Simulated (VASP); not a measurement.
# Si64N (a cell with a defect) in VASP: single point with PBE

Aim: the single point of Si64N (a cell with a defect) with PBE.

All numbers are computed with VASP 6.6.1; they aren't measurements. Logs are shortened: lines on timing, memory, paths and dates and some standing lists are left out, and cuts for length are marked.

**1. The cell of the first run**

The cell holds a defect, 65 atoms: a = 10.161 Å, b = 10.690 Å, c = 14.247 Å, α = 108.32°, β = 92.88°, γ = 109.83°.

**2. Single point, PBE, collinear spin**

Contents of INCAR:

```
ALGO = Normal
EDIFF = 1E-7
ENCUT = 520
GGA = PE
ISIF = 2
ISMEAR = 0
ISPIN = 2
LASPH = True
LCHARG = False
LORBIT = 11
LREAL = Auto
LWAVE = False
MAGMOM = 0 0 0 0 0 0 0 0 0 0 0 0 0 0 0 0.07 0 0 0 0 0 0 0 0 0 0 0 0 0 0.2 0 0 0 0 0 0 0 0 0 0 0 0 0 0 0 0 0 0 0 0 0 0 0 0 0 0 0 0 0 0 0 0 0.2 0.2 0.2
NBANDS = 172
NELECT = 262.0
NELM = 150
PREC = Accurate
SIGMA = 0.05
```

Contents of KPOINTS:

```
k-points
0
Gamma
  1 1 1
```

Contents of POSCAR:

```
Si64N
1.0
    6.6508880000      6.6508890000      3.8447710000
   -9.9763330000      3.3254440000      1.9223860000
    3.3254440000     -9.9763330000      9.6119280000
Si N
64 1
Direct
    0.1318426427      0.9512985521      0.9565283954
    0.3758417390      0.6971101456      0.7049052870
    0.1427594728      0.7144578366      0.2092188429
    0.6330833350      0.4502991050      0.4487904671
    0.8885718795      0.2088870901      0.2068707853
    0.3931449043      0.4528449817      0.9544653075
    0.6193371417      0.1902627293      0.7034658278
    0.1315043501      0.4507525451      0.4610992256
    0.3829848793      0.2051848266      0.2036750009
    0.1221754301      0.2038747065      0.7060384727
    0.8813746373      0.9530287077      0.4541259423
    0.6387520299      0.9597311623      0.9524932733
    0.8784368021      0.6940904739      0.7036569954
    0.3815085207      0.9514440266      0.4567837036
    0.6386265967      0.6968795315      0.2021596825
    0.9425110556      0.5212509054      0.9413984354
    0.1412450602      0.5655539540      0.0517477565
    0.3572756607      0.2905842698      0.7920550246
    0.6137723947      0.0390464832      0.5449281782
    0.1190599878      0.2970240865      0.2993642963
    0.3635056096      0.0393627945      0.0467644487
    0.1134958330      0.0466981445      0.5463614067
    0.8692043434      0.7925440857      0.2963702160
    0.6104627542      0.7914845771      0.7942307806
    0.8628717511      0.5394823552      0.5430353422
    0.3747903070      0.7994395282      0.2973666340
    0.6276586150      0.5379389217      0.0408105202
    0.1093393732      0.7865094134      0.7980451782
    0.3679123187      0.5417378946      0.5460084414
    0.8355491146      0.2593807070      0.8074923451
    0.6214805590      0.2965176630      0.2861878014
    0.8705834440      0.0549338690      0.0464017198
    0.0502738502      0.1357746730      0.9563580809
    0.2817200870      0.8721927735      0.7028932841
    0.5437696283      0.6304595644      0.4536724610
    0.0457258850      0.8872132657      0.2075334683
    0.3163860938      0.6406184138      0.9572532366
    0.0416505277      0.6275360279      0.4531833489
    0.8020504455      0.3822994733      0.1916721558
    0.5413036960      0.3772355745      0.7049355036
    0.7926486636      0.1337930736      0.4565547404
    0.2927656051      0.3849533907      0.2051592453
    0.5303290027      0.1244656650      0.9502277666
    0.0223468000      0.3810504200      0.7218204317
    0.2945500142      0.1320440541      0.4566400727
    0.7906027321      0.8722996278      0.7031474922
    0.5548784241      0.8832176010      0.2059473190
    0.7960997096      0.6513016786      0.9569310084
    0.2003755129      0.6098941866      0.8002291674
    0.4586226170      0.3622465886      0.5431490716
    0.7093908082      0.1181147662      0.2948073281
    0.2090320031      0.3703411545      0.0436542486
    0.4365492846      0.1042551178      0.7905351657
    0.2081777181      0.1175445496      0.2968622781
    0.9542032092      0.8768463824      0.0503071574
    0.7049865484      0.8613102476      0.5442136378
    0.9588573431      0.6122824055      0.2915125306
    0.4691562294      0.8717409907      0.0471937782
    0.6986716023      0.6116598989      0.7938847712
    0.1978189242      0.8614499592      0.5436775205
    0.4575295460      0.6147393510      0.2933489660
    0.9502955276      0.3637689651      0.5541139089
    0.7095813725      0.3477662204      0.0227749396
    0.9519950983      0.1001692278      0.7946646310
    0.8211985173      0.3508767579      0.9305821417
```

Potentials or basis: VASP PAW PBE potentials, release 64 (Si, N).

Command:

```bash
$ cat potpaw_PBE.64/Si/POTCAR potpaw_PBE.64/N/POTCAR > POTCAR
$ mpirun -np 1 vasp_gam > vasp.out
```

OUTCAR:

```text
EDIFF = 1E-7
   ENCUT = 520
   GGA = PE
   ISIF = 2
   ISMEAR = 0
   ISPIN = 2
   LASPH = True
   LORBIT = 11
   LREAL = Auto
   NELECT = 262.0
   NELM = 150
   PREC = Accurate

 ion  position               nearest neighbor table
   1  0.132  0.951  0.957-  28 2.33  21 2.35  55 2.37  33 2.38
   2  0.376  0.697  0.705-  29 2.33  24 2.36  34 2.38  49 2.41
   3  0.143  0.714  0.209-  17 2.30  26 2.34  36 2.38  57 2.39
   4  0.633  0.450  0.449-  31 2.35  25 2.35  35 2.38  50 2.40
   5  0.889  0.209  0.207-  32 2.31  20 2.35  39 2.37  51 2.37
   6  0.393  0.453  0.954-  18 2.34  27 2.36  37 2.38  52 2.39
   7  0.619  0.190  0.703-  19 2.31  30 2.33  53 2.37  40 2.38
   8  0.132  0.451  0.461-  20 2.34  29 2.36  38 2.39  62 2.42
   9  0.383  0.205  0.204-  21 2.32  31 2.37  54 2.38  42 2.39
  10  0.122  0.204  0.706-  22 2.34  18 2.36  64 2.37  44 2.39
  11  0.881  0.953  0.454-  23 2.33  22 2.36  56 2.38  41 2.39
  12  0.639  0.960  0.952-  24 2.33  32 2.36  58 2.37  43 2.38
  13  0.878  0.694  0.704-  25 2.32  28 2.36  46 2.36  59 2.37
  14  0.382  0.951  0.457-  26 2.32  19 2.34  45 2.38  60 2.39
  15  0.639  0.697  0.202-  23 2.35  27 2.36  61 2.39  47 2.40
  16  0.943  0.521  0.941-  65 1.77  17 2.31  48 2.33  30 2.65  63 3.01
  17  0.141  0.566  0.052-   3 2.30  16 2.31  37 2.36  52 2.38
[... 43 lines left out ...]
  61  0.458  0.615  0.293-  35 2.34  42 2.34  26 2.38  15 2.39
  62  0.950  0.364  0.554-  41 2.34  25 2.38  44 2.39   8 2.42
  63  0.710  0.348  0.023-  65 1.78  43 2.32  27 2.39  39 2.41  16 3.01
  64  0.952  0.100  0.795-  46 2.32  33 2.33  30 2.35  10 2.37
  65  0.821  0.351  0.931-  30 1.76  16 1.77  63 1.78

  LATTYP: Found a triclinic cell.
 ALAT       =    10.1612449887
 B/A-ratio  =     3.0241273988
 C/A-ratio  =     1.1803256044
 COS(alpha) =     0.0006103648
 COS(beta)  =     0.5449076326
 COS(gamma) =     0.7560318497

  Lattice vectors:

 A1 = (  -6.6508880000,  -6.6508890000,  -3.8447710000)
 A2 = ( -26.6035530000,  -0.0000010000, -15.3790840000)
 A3 = (   3.3254450000,  -9.9763330000,  -5.7671570000)

Analysis of symmetry for initial positions (statically):
=====================================================================
 Subroutine PRICEL returns:
 Original cell was already a primitive cell.

 Routine SETGRP: Setting up the symmetry group for a
 triclinic supercell.

 Subroutine GETGRP returns: Found  1 space group operations
 (whereof  1 operations were pure point group operations)
 out of a pool of  2 trial point group operations.
[... 269 lines left out ...]

 number of electron     261.9999998 magnetization       0.0000290

 Free energy of the ion-electron system (eV)
  ---------------------------------------------------
  ext. energy  EPLUGINS =         0.00000000
  ---------------------------------------------------
  free energy    TOTEN  =      -341.22101983 eV

  energy without entropy =     -341.22101954  energy(sigma->0) =     -341.22101969

 E-fermi :   6.0123     XC(G=0):  -9.1430

 val. band max:        5.8379935363   @ k =   0.0000   0.0000   0.0000
 cond. band min:       6.1865614964   @ k =   0.0000   0.0000   0.0000
 fundamental gap:      0.3485679600
 Fermi energy:         6.0122770415

 spin component 1

 k-point     1 :       0.0000    0.0000    0.0000
  band No.  band energies     occupation
      1     -11.0418      1.00000
      2      -6.5167      1.00000
      3      -5.9014      1.00000
      4      -5.8442      1.00000
      5      -5.5234      1.00000
      6      -5.3402      1.00000
[... 135 lines left out ...]
    142       6.8670      0.00000
    143       6.9420      0.00000
 Fermi energy:         6.0122770415

 spin component 2

 k-point     1 :       0.0000    0.0000    0.0000
  band No.  band energies     occupation
      1     -11.0418      1.00000
      2      -6.5167      1.00000
      3      -5.9014      1.00000
      4      -5.8442      1.00000
      5      -5.5234      1.00000
      6      -5.3402      1.00000
[... 135 lines left out ...]
    142       6.8670      0.00000
    143       6.9420      0.00000
 [bands above 143 left out]

------------------------ aborting loop because EDIFF is reached ----------------------------------------

  FORCE on cell =-STRESS in cart. coord.  units (eV):
  Direction    XX          YY          ZZ          XY          YZ          ZX
  --------------------------------------------------------------------------------------
  -------------------------------------------------------------------------------------
  Total       14.1088540     13.4859834     34.3373981     -6.4286135      3.7440287     -6.8194808
  in kB       16.6143164     15.8808359     40.4350628     -7.5702122      4.4088965     -8.0304900
  external PRESSURE =      24.3100717 kB  Pullay stress =       0.0000000 kB

 VOLUME and BASIS-vectors are now :
 -----------------------------------------------------------------------------
  energy-cutoff  :      520.00
  volume of cell :     1360.57
      direct lattice vectors                 reciprocal lattice vectors
     6.650888000  6.650889000  3.844771000     0.037588962  0.075177924  0.065023377
    -9.976333000  3.325444000  1.922386000    -0.075177924  0.037588958  0.065023369
     3.325444000 -9.976333000  9.611928000     0.000000004 -0.037588961  0.065023374

 POSITION                                       TOTAL-FORCE (eV/Angst)
 -----------------------------------------------------------------------------------
     -5.43272     -5.50228     11.52975         0.015657     -0.019136     -0.010045
     -2.11080     -2.21449      9.56064         0.005171      0.046278      0.062883
     -5.48245      1.23813      3.93334         0.162220      0.095697      0.029133
      1.21066      1.23073      7.61345        -0.007046      0.013723      0.005138
      4.51380      4.54062      5.80634        -0.016520      0.023812     -0.029537
      1.27105     -5.40139     11.55635         0.079517     -0.011576      0.042376
[... 57 lines left out ...]
      7.97490     -1.26312     11.49103         0.057576     -0.012335     -0.019385
      5.05583     -2.65528     12.77653         0.097920     -0.245207     -0.134181
 -----------------------------------------------------------------------------------
    total drift:                                0.001695     -0.012576     -0.009554

  FREE ENERGIE OF THE ION-ELECTRON SYSTEM (eV)
  ---------------------------------------------------
  free  energy   TOTEN  =      -341.2210198350 eV

  energy  without entropy=     -341.2210195366  energy(sigma->0) =     -341.22101969

 total charge

# of ion       s       p       d       tot
------------------------------------------
    1        0.750   0.940   0.000   1.690
    2        0.753   0.930   0.000   1.683
    3        0.762   0.931   0.000   1.693
    4        0.752   0.930   0.000   1.682
    5        0.754   0.943   0.000   1.697
    6        0.757   0.929   0.000   1.686
[... 57 lines left out ...]
   64        0.754   0.958   0.000   1.712
   65        1.234   2.619   0.000   3.853
--------------------------------------------------
tot         49.568  62.177   0.000 111.745

 magnetization (x)

# of ion       s       p       d       tot
------------------------------------------
    1       -0.000   0.000   0.000   0.000
    2       -0.000  -0.000   0.000  -0.000
    3       -0.000   0.000   0.000   0.000
    4        0.000  -0.000   0.000  -0.000
    5        0.000   0.000   0.000   0.000
    6        0.000   0.000   0.000   0.000
[... 57 lines left out ...]
   64       -0.000  -0.000   0.000  -0.000
   65       -0.000  -0.000   0.000  -0.000
--------------------------------------------------
tot         -0.000  -0.000   0.000  -0.000
```

Wall time 18 min (1 thread of Intel Xeon Platinum 8259CL at 2.50GHz (Skylake/Cascade Lake), shared host); peak memory 1.6 GiB.

What came out:

```yaml
Free_energy: -341.2210 eV
Largest_force: 0.684 eV/Å
Net_moment: 0.00 μB per cell
Valence_electrons_inside_the_program's_atomic_spheres: Si 1.69, 1.68, 1.70, 1.71, 1.67, 1.64, 1.66 (each value once); N 3.85
```

Forces on the atoms (eV/Å):
```
Si   0.016 -0.019 -0.010
Si   0.005  0.046  0.063
Si   0.162  0.096  0.029
Si  -0.007  0.014  0.005
Si  -0.017  0.024 -0.030
Si   0.080 -0.012  0.042
Si   0.086 -0.011 -0.042
Si   0.021  0.038 -0.047
Si  -0.005 -0.016  0.004
Si   0.053  0.073 -0.023
Si   0.017  0.022 -0.029
Si  -0.015  0.007  0.063
Si   0.002 -0.020  0.033
Si   0.056  0.043  0.053
Si   0.008  0.020  0.029
Si  -0.135  0.659  0.127
Si  -0.155 -0.216 -0.007
Si   0.054 -0.023 -0.070
Si  -0.043 -0.070  0.060
Si  -0.021  0.021  0.045
Si   0.004  0.010 -0.035
Si   0.004 -0.014  0.097
Si   0.008 -0.067 -0.004
Si  -0.023  0.004 -0.063
Si   0.003  0.003 -0.001
Si  -0.097 -0.042  0.062
Si  -0.114  0.068 -0.067
Si   0.077 -0.119  0.000
Si  -0.004 -0.008 -0.030
Si  -0.138  0.298  0.104
Si   0.011  0.018  0.003
Si  -0.025 -0.033  0.010
Si   0.018  0.029  0.000
Si  -0.026  0.100  0.042
Si  -0.004  0.003 -0.031
Si  -0.007  0.006  0.000
Si  -0.051 -0.054  0.024
Si  -0.030  0.038 -0.031
Si  -0.027  0.048  0.014
Si  -0.026 -0.035 -0.031
Si  -0.056  0.022 -0.002
Si  -0.015 -0.003 -0.071
Si  -0.040  0.000  0.015
Si  -0.079 -0.240 -0.046
Si  -0.001  0.012 -0.007
Si  -0.005  0.026  0.063
Si  -0.004  0.039 -0.024
Si   0.176 -0.123  0.136
Si  -0.029 -0.281 -0.078
Si   0.002 -0.049 -0.011
Si   0.037 -0.041 -0.038
Si  -0.070 -0.042  0.007
Si  -0.043 -0.039 -0.081
Si   0.049 -0.021  0.004
Si   0.014 -0.014 -0.108
Si  -0.018 -0.018 -0.002
Si  -0.022 -0.026  0.023
Si   0.085  0.009 -0.006
Si   0.056 -0.049  0.032
Si  -0.019  0.015  0.026
Si  -0.016  0.014  0.032
Si   0.148  0.011 -0.015
Si  -0.021  0.125 -0.053
Si   0.058 -0.012 -0.019
N    0.098 -0.245 -0.134
```

Caveat: the k points lie up to 0.67 Å⁻¹ apart; the cell carries a net charge on a neutralising background, which shifts energy and pressure; the cell is charged against a uniform background, so pressure and absolute levels hang on convention.
